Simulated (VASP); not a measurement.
# ZnSiP2 (I-42d) in VASP: further runs, part 2 of 2

VASP 6.6.1. The steps go on from the part before.

**4. Single point, r2SCAN**

This run uses another cell than the first one, of 19.25 Å³/atom.

The input, POSCAR:

```
ZnSiP2
1.0
   -2.7044964916      2.7044964916      5.2646676057
    2.7044964916     -2.7044964916      5.2646676057
    2.7044964916      2.7044964916     -5.2646676057
Zn P Si
2 4 2
Direct
    0.7500000000      0.2500000000      0.5000000000
    0.0000000000      0.0000000000      0.0000000000
    0.1423012000      0.6250000000      0.0173012000
    0.6076988000      0.1250000000      0.9826988000
    0.8750000000      0.8576988000      0.4826988000
    0.3750000000      0.3923012000      0.5173012000
    0.2500000000      0.7500000000      0.5000000000
    0.5000000000      0.5000000000      0.0000000000
```

The input, INCAR.step1:

```
PREC = Accurate
ENCUT = 550
ISMEAR = -1
SIGMA = 0.05
LREAL = False
LASPH = True
NELM = 120
NBANDS = 36
GGA = PE
ALGO = Normal
EDIFF = 1E-5
LWAVE = True
LCHARG = False
GGA_COMPAT = False
```

The input, INCAR.step2:

```
PREC = Accurate
ENCUT = 550
EDIFF = 1E-6
ISMEAR = -1
SIGMA = 0.05
LREAL = False
LASPH = True
NELM = 120
ALGO = Normal
ISIF = 2
LWAVE = False
LCHARG = False
METAGGA = R2SCAN
LMIXTAU = True
NBANDS = 36
ISTART = 1
GGA_COMPAT = False
```

The input, KPOINTS:

```
Automatic mesh
0
Gamma
  7 7 7
```

Potentials or basis: VASP PAW PBE potentials, release 64 (Zn, P, Si).

Command:

```bash
$ cat potpaw_PBE.64/Zn/POTCAR potpaw_PBE.64/P/POTCAR potpaw_PBE.64/Si/POTCAR > POTCAR
$ cp INCAR.step1 INCAR
$ mpirun -np 1 vasp_std > vasp.out
$ cp INCAR.step2 INCAR
$ mpirun -np 1 vasp_std > vasp.out
```

OUTCAR:

```text
PREC = Accurate
   ENCUT = 550
   EDIFF = 1E-6
   ISMEAR = -1
   LREAL = False
   LASPH = True
   NELM = 120
   ISIF = 2
   METAGGA = R2SCAN
   ISTART = 1

 ion  position               nearest neighbor table
   1  0.750  0.250  0.500-   3 2.38   5 2.38   6 2.38   4 2.38
   2  0.000  0.000  0.000-   6 2.38   3 2.38   4 2.38   5 2.38
   3  0.142  0.625  0.017-   7 2.27   8 2.27   2 2.38   1 2.38
   4  0.608  0.125  0.983-   7 2.27   8 2.27   1 2.38   2 2.38
   5  0.875  0.858  0.483-   7 2.27   8 2.27   2 2.38   1 2.38
   6  0.375  0.392  0.517-   7 2.27   8 2.27   1 2.38   2 2.38
   7  0.250  0.750  0.500-   3 2.27   4 2.27   5 2.27   6 2.27
   8  0.500  0.500  0.000-   3 2.27   4 2.27   5 2.27   6 2.27

  LATTYP: Found a body centered tetragonal cell.
 ALAT       =     5.4089929832
 C/A-ratio  =     1.9466350288

  Lattice vectors:

 A1 = (  -2.7044964916,   2.7044964916,   5.2646676057)
 A2 = (   2.7044964916,  -2.7044964916,   5.2646676057)
 A3 = (   2.7044964916,   2.7044964916,  -5.2646676057)

Analysis of symmetry for initial positions (statically):
=====================================================================
 Subroutine PRICEL returns:
 Original cell was already a primitive cell.

 Routine SETGRP: Setting up the symmetry group for a
 body centered tetragonal supercell.

 Subroutine GETGRP returns: Found  8 space group operations
 (whereof  4 operations were pure point group operations)
 out of a pool of 16 trial point group operations.

The static configuration has the point symmetry S_4 .
 The point group associated with its full space group is D_2d.

Analysis of symmetry for dynamics (positions and initial velocities):
=====================================================================
 Subroutine PRICEL returns:
 Original cell was already a primitive cell.

 Routine SETGRP: Setting up the symmetry group for a
[... 136 lines left out ...]
   IALGO  =     38    algorithm
   IMIX   =      4    mixing-type and parameters
     AMIX     =   0.40;   BMIX     =  1.00
     AMIX_MAG =   1.60;   BMIX_MAG =  1.00
  volume/ion in A,a.u.               =      19.25       129.93
  Fermi-wavevector in a.u.,A,eV,Ry     =   1.139921  2.154138 17.679675  1.299419
  Thomas-Fermi vector in A             =   2.276624
   LORBIT       =      0    0 simple, 1 ext, 2 COOP (PROOUT), +10 PAW based schemes
   METAGGA = R2SCAN    functional components
   LHFCALC =     F    Hartree Fock is set to
   AEXX    =    0.0000 exact exchange contribution
   IVDW    =     0    specifies the selected vdW correction
   LEPSILON=     F    determine dielectric tensor
   LRPA    =     F    only Hartree local field effects (RPA)
 non-spin polarized calculation
  energy-cutoff  :      550.00
  volume of cell :      154.03
 maximum number of plane-waves:      4544
 NGX is ok and might be reduce to    50
   NGX = 25   NGY = 25   NGZ = 25

 number of electron      51.9999985 magnetization

 Free energy of the ion-electron system (eV)
  ---------------------------------------------------
  ext. energy  EPLUGINS =         0.00000000
  ---------------------------------------------------
  free energy    TOTEN  =       -74.48307571 eV

  energy without entropy =      -74.48307571  energy(sigma->0) =      -74.48307571

 E-fermi :   5.0878     XC(G=0): -10.2799

 val. band max:        4.2926762240   @ k =   0.0000   0.0000   0.0000
 cond. band min:       5.9003666408   @ k =   0.0000   0.0000   0.0000
 fundamental gap:      1.6076904167
 Fermi energy:         5.0878125107

 k-point     1 :       0.0000    0.0000    0.0000
  band No.  band energies     occupation
      1      -9.2081      2.00000
      2      -6.2001      2.00000
      3      -6.1903      2.00000
      4      -6.1903      2.00000
      5      -4.5617      2.00000
      6      -2.6293      2.00000
[... 925 lines left out ...]
     35       9.8256      0.00000
     36      10.1529      0.00000

 [... further k-points ...]
[... 5 lines left out ...]
  --------------------------------------------------------------------------------------
  -------------------------------------------------------------------------------------
  Total       -1.7457523     -1.7457523     -1.7760441      0.0000000     -0.0000000      0.0000000
  in kB      -18.1588943    -18.1588943    -18.4739832      0.0000000     -0.0000000      0.0000000
  external PRESSURE =     -18.2639239 kB  Pullay stress =       0.0000000 kB

 VOLUME and BASIS-vectors are now :
 -----------------------------------------------------------------------------
  energy-cutoff  :      550.00
  volume of cell :      154.03
      direct lattice vectors                 reciprocal lattice vectors
    -2.704496492  2.704496492  5.264667606     0.000000000  0.184877297  0.094972758
     2.704496492 -2.704496492  5.264667606     0.184877297  0.000000000  0.094972758
     2.704496492  2.704496492 -5.264667606     0.184877297  0.184877297  0.000000000

 POSITION                                       TOTAL-FORCE (eV/Angst)
 -----------------------------------------------------------------------------------
      0.00000      2.70450      2.63233        -0.000000      0.000000     -0.000000
      0.00000      0.00000      0.00000        -0.000000      0.000000     -0.000000
      1.35225     -1.25867      3.94850        -0.000000      0.046070      0.000000
      1.35225      3.96316     -1.31617        -0.000000     -0.046070     -0.000000
      1.25867      1.35225      6.58083        -0.046070     -0.000000     -0.000000
      1.44583      1.35225      1.31617         0.046070      0.000000      0.000000
      2.70450      0.00000      2.63233        -0.000000      0.000000      0.000000
      0.00000      0.00000      5.26467        -0.000000     -0.000000     -0.000000
 -----------------------------------------------------------------------------------
    total drift:                                0.000002      0.000002      0.000002

  FREE ENERGIE OF THE ION-ELECTRON SYSTEM (eV)
  ---------------------------------------------------
  free  energy   TOTEN  =       -74.4830757145 eV

  energy  without entropy=      -74.4830757120  energy(sigma->0) =      -74.48307571
```

It took 42 min on 1 thread of Oxide Virtual Turin-like, shared host; peak memory 0.47 GiB.

Results:

```
Free energy            : -74.4831 eV
Pressure               : -1.8 GPa
Largest force          : 0.046 eV/Å
Band gap on the k mesh : 1.61 eV
```

Forces on the atoms (eV/Å):
```
Zn   0.000  0.000  0.000
Zn   0.000  0.000  0.000
P    0.000  0.046  0.000
P    0.000 -0.046  0.000
P   -0.046  0.000  0.000
P    0.046  0.000  0.000
Si   0.000  0.000  0.000
Si   0.000  0.000  0.000
```

Caveat: the PAW data sets were made with another functional, which shifts forces and pressure a little.

**5. Single point, r2SCAN**

This run uses another cell than the first one, of 19.63 Å³/atom.

POSCAR: that of step 4 with these lines changed.

```diff
@@ -2,5 +2,5 @@
 1.0
-   -2.7044964916      2.7044964916      5.2646676057
-    2.7044964916     -2.7044964916      5.2646676057
-    2.7044964916      2.7044964916     -5.2646676057
+   -2.7220586492      2.7220586492      5.2988547169
+    2.7220586492     -2.7220586492      5.2988547169
+    2.7220586492      2.7220586492     -5.2988547169
 Zn P Si
```

The input, INCAR.step1:

```
SYSTEM = ZnSiP2
PREC = Accurate
ENCUT = 550
ISMEAR = -1
SIGMA = 0.05
LREAL = .False.
LASPH = .True.
NELM = 120
NBANDS = 36
GGA = PE
ALGO = Normal
EDIFF = 1E-5
LWAVE = .True.
LCHARG = .False.
GGA_COMPAT = .False.
```

The input, INCAR.step2:

```
SYSTEM = ZnSiP2
PREC = Accurate
ENCUT = 550
EDIFF = 1E-6
ISMEAR = -1
SIGMA = 0.05
LREAL = .False.
LASPH = .True.
NELM = 120
ALGO = Normal
ISIF = 2
LWAVE = .False.
LCHARG = .False.
METAGGA = R2SCAN
LMIXTAU = .True.
NBANDS = 36
ISTART = 1
GGA_COMPAT = .False.
```

The input, KPOINTS:

```
regular mesh
0
Gamma
  7 7 7
  0 0 0
```

Command:

```bash
$ cat potpaw_PBE.64/Zn/POTCAR potpaw_PBE.64/P/POTCAR potpaw_PBE.64/Si/POTCAR > POTCAR
$ cp INCAR.step1 INCAR
$ mpirun -np 1 vasp_std > vasp.out
$ cp INCAR.step2 INCAR
$ mpirun -np 1 vasp_std > vasp.out
```

Wall time 40 min (1 thread of Oxide Virtual Turin-like, shared host); peak memory 0.47 GiB.

Results (log left out):

```
Free energy            : -74.4330 eV
Pressure               : -3.5 GPa
Largest force          : 0.087 eV/Å
Band gap on the k mesh : 1.64 eV
```

Forces in eV/Å, atoms in the order of the input:
```
Zn   0.000  0.000  0.000
Zn   0.000  0.000  0.000
P    0.000  0.087  0.000
P    0.000 -0.087  0.000
P   -0.087  0.000  0.000
P    0.087  0.000  0.000
Si   0.000  0.000  0.000
Si   0.000  0.000  0.000
```

Levels at points of the mesh, in eV from the valence-band top:
```tsv
k point	band 22	band 23	band 24	band 25	band 26	band 27	band 28	band 29	band 30	band 31
(0.00, 0.00, 0.00)	-2.32	-2.32	-0.13	-0.13	0.00	1.64	2.22	2.83	3.58	3.58
```

Caveat: the cell stands under tension; the PAW data sets were made with another functional, which shifts forces and pressure a little. A k mesh can miss the band edges.

**6. Summary**

```csv
level,cell,k mesh,cutoff (eV),smearing,gap on the mesh (eV),pressure (GPa),largest force (eV/Å)
PBEsol,"a = 6.465 Å, angles 130.9, 130.9, 72.0°, 8 atoms",6 × 6 × 6,500,gaussian 0.01 eV,1.20,-0.6,0.14
r2SCAN,"a = 6.465 Å, angles 130.9, 130.9, 72.0°, 8 atoms",6 × 6 × 6,550,gaussian 0.01 eV,1.57,0.0,-
r2SCAN,"a = 6.507 Å, angles 130.9, 130.9, 72.0°, 8 atoms",7 × 7 × 7,550,fermi-dirac 0.05 eV,1.61,-1.8,0.05
r2SCAN,"a = 6.550 Å, angles 130.9, 130.9, 72.0°, 8 atoms",7 × 7 × 7,550,fermi-dirac 0.05 eV,1.64,-3.5,0.09
```

Alike in all rows: task single point; potentials or basis VASP PAW PBE potentials, release 64 (Zn, P, Si); no spin polarisation.

Caveats: the PAW data sets were made with another functional, which shifts forces and pressure a little; the cell stands under tension (at least some runs).

Total energies depend on the potentials used, so only differences within one code and one set of settings carry meaning.
